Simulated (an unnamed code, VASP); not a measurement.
Two plane-wave programs on CsIr2

INCAR

```
PREC = Accurate
ENCUT = 600
EDIFF = 1E-6
ISMEAR = 0
SIGMA = 0.1
LREAL = False
LASPH = True
NELM = 60
ALGO = Normal
ISIF = 3
LWAVE = False
LCHARG = False
GGA = PE
IBRION = 2
NSW = 90
EDIFFG = -0.04
```

KPOINTS

```
regular mesh
0
Gamma
  4 4 4
```

File POSCAR:

```
CsIr2
1.0
    0.0000000000      4.1777568094      4.1777568094
    4.1777568094      0.0000000000      4.1777568094
    4.1777568094      4.1777568094      0.0000000000
Cs Ir
2 4
Direct
    0.0000000000      0.0000000000      0.0000000000
    0.2500000000      0.2500000000      0.2500000000
    0.6250000000      0.6250000000      0.6250000000
    0.1250000000      0.6250000000      0.6250000000
    0.6250000000      0.6250000000      0.1250000000
    0.6250000000      0.1250000000      0.6250000000
```

Input for the unnamed code:

```yaml
crystal:
  lattice:
    - [0.0, 4.1777568094, 4.1777568094]
    - [4.1777568094, 0.0, 4.1777568094]
    - [4.1777568094, 4.1777568094, 0.0]
  atoms:
    - { symbol: Cs, position: [0.0, 0.0, 0.0] }
    - { symbol: Cs, position: [0.25, 0.25, 0.25] }
    - { symbol: Ir, position: [0.625, 0.625, 0.625] }
    - { symbol: Ir, position: [0.125, 0.625, 0.625] }
    - { symbol: Ir, position: [0.625, 0.625, 0.125] }
    - { symbol: Ir, position: [0.625, 0.125, 0.625] }
basis:
  ecutwfc: 420
kpoints:
  mp_grid: { grid: [4, 4, 4] }
hamiltonian:
  xc: pbe
scf:
  occupations: { method: gaussian, width: 0.1 }
  lower_state_search: "off"
output:
  forces: true
  stress: true
  eigenvalues: true
relax:
  adjacent_minimum: "off"
  f_tol: 0.04
  max_steps: 70
  cell: { stress_tol: 0.4 }
```

Alike in both runs: task relaxation of cell and atoms; functional PBE; k mesh 4 × 4 × 4; occupations gaussian, width 0.1 eV; no spin polarisation.

|  | VASP | unnamed code |
| --- | --- | --- |
| version | VASP 6.6.1 | unnamed code |
| potentials or method | VASP PAW PBE potentials, release 64 (Cs_sv, Ir) | scalar-relativistic, plane waves, PAW |
| plane-wave cutoff (eV) | 600 | 420 |
| valence electrons in the cell | 54 | 86 |

The unnamed code gave:

| Item | Value |
| --- | --- |
| gap on the k mesh at the Fermi level, each at its own relaxed structure (eV) | none |
| relaxed volume (Å³/atom) | 21.46 |
| relaxed length of the cell vector where the two differ most in proportion (Å) | 5.668 |

Estimate VASP's values.

gap on the k mesh at the Fermi level, each at its own relaxed structure (eV): none; relaxed volume (Å³/atom): 21.62; relaxed length of the cell vector where the two differ most in proportion (Å): 5.682.

A gap of «none» marks a metal or a gap that the smearing closes. VASP's potentials hold 54 valence electrons a cell and the unnamed code's 86, so a difference there can come from the potentials and not from the codes.

Neither program's run includes spin-orbit coupling.

How long it took:

- unnamed code: 19 s of wall time on 1 thread of an Arm Neoverse V2, started by `dft run input.yaml --threads 1 --pin off --max-ram 2560MiB --backend cpu --events-out ev --progress --plain --runs-dir out`.

Each time is that of a single run on a host shared with other jobs, which can slow it. The unnamed code's time covers its whole relaxation, of 5 steps. The unnamed code was a development build.
